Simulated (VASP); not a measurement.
# CdSe in VASP: further runs, part 2 of 2

VASP 6.6.1.

## (4) Single point, r2SCAN

This run uses another cell than the first one.

POSCAR reads:

```
CdSe
1.0
    4.4131051849      0.0000000000      0.0000000000
   -2.2065525924      3.8218611997      0.0000000000
    0.0000000000      0.0000000000     24.6000000000
Cd Se
1 1
Direct
    0.3333333333      0.6666666667      0.3310589535
    0.6666666667      0.3333333333      0.3356077131
```

INCAR.step1 reads:

```
PREC = Accurate
ENCUT = 440
ISMEAR = 0
SIGMA = 0.01
LREAL = False
LASPH = True
NELM = 120
LDIPOL = True
IDIPOL = 3
DIPOL = 0.5 0.5 0.333
NBANDS = 16
GGA = PE
ALGO = Normal
EDIFF = 1E-5
LWAVE = True
LCHARG = False
GGA_COMPAT = False
NELMDL = -8
```

INCAR.step2 reads:

```
PREC = Accurate
ENCUT = 440
EDIFF = 1E-6
ISMEAR = 0
SIGMA = 0.01
LREAL = False
LASPH = True
NELM = 120
ALGO = Normal
ISIF = 2
LWAVE = False
LCHARG = False
LDIPOL = True
IDIPOL = 3
DIPOL = 0.5 0.5 0.333
METAGGA = R2SCAN
LMIXTAU = True
NBANDS = 16
ISTART = 1
GGA_COMPAT = False
```

KPOINTS reads:

```
Automatic mesh
0
Gamma
  6 6 1
```

Potentials or basis: VASP PAW PBE potentials, release 64 (Cd, Se).

On the command line:

```
$ cat potpaw_PBE.64/Cd/POTCAR potpaw_PBE.64/Se/POTCAR > POTCAR
$ cp INCAR.step1 INCAR
$ mpirun -np 1 vasp_std > vasp.out
$ cp INCAR.step2 INCAR
$ mpirun -np 1 vasp_std > vasp.out
```

OUTCAR:

```text
PREC = Accurate
   ENCUT = 440
   EDIFF = 1E-6
   ISMEAR = 0
   LREAL = False
   LASPH = True
   NELM = 120
   ISIF = 2
   METAGGA = R2SCAN
   ISTART = 1

 ion  position               nearest neighbor table
   1  0.333  0.667  0.331-   2 2.55   2 2.55   2 2.55
   2  0.667  0.333  0.336-   1 2.55   1 2.55   1 2.55

  LATTYP: Found a hexagonal cell.
 ALAT       =     4.4131051849
 C/A-ratio  =     5.5743062921

  Lattice vectors:

 A1 = (   4.4131051849,   0.0000000000,   0.0000000000)
 A2 = (  -2.2065525924,   3.8218611997,   0.0000000000)
 A3 = (   0.0000000000,   0.0000000000,  24.6000000000)

Analysis of symmetry for initial positions (statically):
=====================================================================
 Subroutine PRICEL returns:
 Original cell was already a primitive cell.

 Routine SETGRP: Setting up the symmetry group for a
 hexagonal supercell.

 Subroutine GETGRP returns: Found  6 space group operations
 (whereof  6 operations were pure point group operations)
 out of a pool of 24 trial point group operations.

The static configuration has the point symmetry C_3v.

Analysis of symmetry for dynamics (positions and initial velocities):
=====================================================================
 Subroutine PRICEL returns:
 Original cell was already a primitive cell.

 Routine SETGRP: Setting up the symmetry group for a
 hexagonal supercell.

 Subroutine GETGRP returns: Found  6 space group operations
 (whereof  6 operations were pure point group operations)
 out of a pool of 24 trial point group operations.

The dynamic configuration has the point symmetry C_3v.

 Subroutine INISYM returns: Found  6 space group operations
 (whereof  6 operations are pure point group operations),
 and found     1 'primitive' translations

[... 99 lines left out ...]
  Thomas-Fermi vector in A             =   1.617252
   LORBIT       =      0    0 simple, 1 ext, 2 COOP (PROOUT), +10 PAW based schemes
   METAGGA = R2SCAN    functional components
   LHFCALC =     F    Hartree Fock is set to
   AEXX    =    0.0000 exact exchange contribution
   IVDW    =     0    specifies the selected vdW correction
   LEPSILON=     F    determine dielectric tensor
   LRPA    =     F    only Hartree local field effects (RPA)
 non-spin polarized calculation
 Gauss-broadening in eV      SIGMA  =   0.01
  energy-cutoff  :      440.00
  volume of cell :      414.91
 maximum number of plane-waves:      8745
   NGX = 15   NGY = 15   NGZ = 85

 number of electron      17.9999991 magnetization

 dipolmoment           0.000000      0.000000      0.025739 electrons x Angstroem

 Free energy of the ion-electron system (eV)
  ---------------------------------------------------
  ext. energy  EPLUGINS =         0.00000000
  ---------------------------------------------------
  free energy    TOTEN  =       -35.24514728 eV

  energy without entropy =      -35.24514728  energy(sigma->0) =      -35.24514728

 E-fermi :  -5.0108     XC(G=0):  -1.6022

 val. band max:       -5.0867019961   @ k =   0.0000   0.0000   0.0000
 cond. band min:      -3.4322460315   @ k =   0.0000   0.0000   0.0000
 fundamental gap:      1.6544559646
 Fermi energy:        -5.0107569048

 k-point     1 :       0.0000    0.0000    0.0000
  band No.  band energies     occupation
      1     -17.3994      2.00000
      2     -13.1617      2.00000
      3     -13.1617      2.00000
      4     -12.7144      2.00000
      5     -12.7144      2.00000
      6     -12.5320      2.00000
[... 110 lines left out ...]
      3     -12.8767      2.00000
      4     -12.7959      2.00000
      5     -12.7423      2.00000
      6     -12.2400      2.00000
[... 8 lines left out ...]
     15       4.1151      0.00000
     16       4.1742      0.00000

------------------------ aborting loop because EDIFF is reached ----------------------------------------

 vacuum level on the upper side and lower side of the slab       (xc-potential included)         0.134        -0.136

  FORCE on cell =-STRESS in cart. coord.  units (eV):
  Direction    XX          YY          ZZ          XY          YZ          ZX
  --------------------------------------------------------------------------------------
  -------------------------------------------------------------------------------------
  Total        0.0293696      0.0293696     -0.0635052      0.0000000      0.0000000     -0.0000000
  in kB        0.1134109      0.1134109     -0.2452253      0.0000000      0.0000000     -0.0000000
  external PRESSURE =      -0.0061345 kB  Pullay stress =       0.0000000 kB

 VOLUME and BASIS-vectors are now :
 -----------------------------------------------------------------------------
  energy-cutoff  :      440.00
  volume of cell :      414.91
      direct lattice vectors                 reciprocal lattice vectors
     4.413105185  0.000000000  0.000000000     0.226597817  0.130826310  0.000000000
    -2.206552592  3.821861200  0.000000000     0.000000000  0.261652621  0.000000000
     0.000000000  0.000000000 24.600000000     0.000000000  0.000000000  0.040650407

 POSITION                                       TOTAL-FORCE (eV/Angst)
 -----------------------------------------------------------------------------------
     -0.00000      2.54791      8.14405         0.000000      0.000000     -0.002892
      2.20655      1.27395      8.25595        -0.000000      0.000000      0.002892
 -----------------------------------------------------------------------------------
    total drift:                               -0.000000      0.000000      0.000349

  FREE ENERGIE OF THE ION-ELECTRON SYSTEM (eV)
  ---------------------------------------------------
  free  energy   TOTEN  =       -35.2451472753 eV

  energy  without entropy=      -35.2451472753  energy(sigma->0) =      -35.24514728

 vacuum level on the upper side and lower side of the slab         0.977         0.701
```

OUTCAR.step1:

```text
PREC = Accurate
   ENCUT = 440
   ISMEAR = 0
   LREAL = False
   LASPH = True
   NELM = 120
   GGA = PE
   EDIFF = 1E-5
   NELMDL = -8

 ion  position               nearest neighbor table
[... 336 lines left out ...]
     -0.00000      2.54791      8.14405        -0.000000      0.000000     -0.038186
      2.20655      1.27395      8.25595         0.000000      0.000000      0.038186
 -----------------------------------------------------------------------------------
    total drift:                               -0.000000      0.000000      0.000075

  FREE ENERGIE OF THE ION-ELECTRON SYSTEM (eV)
  ---------------------------------------------------
  free  energy   TOTEN  =        -4.9641195617 eV

  energy  without entropy=       -4.9641195617  energy(sigma->0) =       -4.96411956

 vacuum level on the upper side and lower side of the slab         0.966         0.725
```

It took 8 min on 1 thread of Intel Xeon 8481C, shared host; peak memory 0.44 GiB.

What came out:

| Item | Value |
| --- | --- |
| Free energy | -35.2451 eV |
| Band gap on the k mesh | 1.65 eV |

Forces in eV/Å, atoms in the order of the input:
```
Cd   0.000  0.000 -0.003
Se   0.000  0.000  0.003
```

Caveat: the PAW data sets were made with another functional, which shifts forces and pressure a little.

## (5) Summary

| level | cell | cutoff (eV) | smearing | gap on the mesh (eV) |
| --- | --- | --- | --- | --- |
| PBE | a = 4.413, b = 4.446, c = 24.600 Å, angles 90.0, 90.0, 119.8°, 2 atoms, atomic positions A | 400 | fermi-dirac 0.02 eV | 1.09 |
| PBE | a = 4.590, b = 4.590, c = 24.600 Å, angles 90.0, 90.0, 120.0°, 2 atoms, atomic positions B | 400 | fermi-dirac 0.02 eV | 0.66 |
| r2SCAN | a = 4.413, b = 4.413, c = 24.600 Å, angles 90.0, 90.0, 120.0°, 2 atoms, atomic positions C | 440 | gaussian 0.01 eV | 1.65 |

Alike in all rows: task single point; potentials or basis VASP PAW PBE potentials, release 64 (Cd, Se); no spin polarisation; k mesh 6 × 6 × 1.

Caveats: semilocal functionals underestimate gaps, and a narrow one can read as zero (at least some runs); the PAW data sets were made with another functional, which shifts forces and pressure a little (at least some runs).

Absolute energies hang on the potentials; compare differences alone.
